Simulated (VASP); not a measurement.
Input of a VASP 6.6.1 run:

Contents of INCAR:

```
SYSTEM = Ti14Sn
PREC = Accurate
ENCUT = 400
EDIFF = 1E-6
ISMEAR = 1
SIGMA = 0.1
LREAL = .FALSE.
LASPH = .TRUE.
NELM = 120
ALGO = Normal
ISIF = 2
LWAVE = .FALSE.
LCHARG = .FALSE.
GGA = PE
NBANDS = 104
GGA_COMPAT = .FALSE.
```

File KPOINTS:

```
regular mesh
0
G
  4 4 2
  0 0 0
```

POSCAR

```
Ti14Sn
1.0
    5.8787149800      0.0000000600      0.0000000000
   -2.9393575400      5.0911164800      0.0000000000
    0.0000000000      0.0000000000      9.2970418700
Ti Sn
14 1
Direct
    0.1626129467      0.3333834527      0.1189968826
    0.3362129971      0.1568245360      0.8763299245
    0.1716538780      0.8269484712      0.1216972039
    0.3377694841      0.6691378980      0.3823155849
    0.1476651651      0.8186198465      0.6278447577
    0.3343088371      0.6586321474      0.8711289153
    0.6661102780      0.3244241153      0.1206170754
    0.8266597259      0.1638320305      0.3802557899
    0.6654452258      0.3537622773      0.6275045419
    0.8403958418      0.1693048967      0.8700227570
    0.6635587539      0.8379136437      0.1160586362
    0.8281926322      0.6663443988      0.3690742763
    0.6790408657      0.8340586934      0.6268255087
    0.8355831958      0.6637530222      0.8766136707
    0.3234393346      0.1680403471      0.3794525236
```

Potentials or basis: VASP PAW PBE potentials, release 64 (Ti_sv, Sn_d).

Launch:

```console
$ cat potpaw_PBE.64/Ti_sv/POTCAR potpaw_PBE.64/Sn_d/POTCAR > POTCAR
$ mpirun -np 1 vasp_std > vasp.out
```

Problem. Predict the band gap on the k mesh.

Solution. Zero (bands 91 and 92 overlap by 0.59 eV).

Problem. What does it give for the largest force?

Solution. 0.020 eV/Å.

Problem. Estimate the pressure.

Solution. -2.1 GPa.

Forces on the atoms (eV/Å):
```
Ti   0.007 -0.003 -0.003
Ti  -0.001 -0.006 -0.005
Ti   0.013  0.002 -0.004
Ti   0.004 -0.002 -0.004
Ti  -0.003  0.005  0.003
Ti  -0.004  0.017  0.010
Ti   0.011 -0.011 -0.008
Ti   0.002  0.001  0.006
Ti   0.003 -0.005  0.016
Ti  -0.013 -0.001  0.000
Ti  -0.013 -0.002  0.000
Ti  -0.006  0.004  0.010
Ti   0.001  0.000  0.001
Ti   0.007  0.001 -0.016
Sn  -0.007 -0.001 -0.006
```

Caveat: spin-orbit coupling is left out, which moves the levels of the heavy elements.

Cost: the PBE single point behind this (15 atoms in its input) needed 29 min on one MPI rank of Intel Xeon 8259CL. The host was shared with other jobs, which can slow a run.
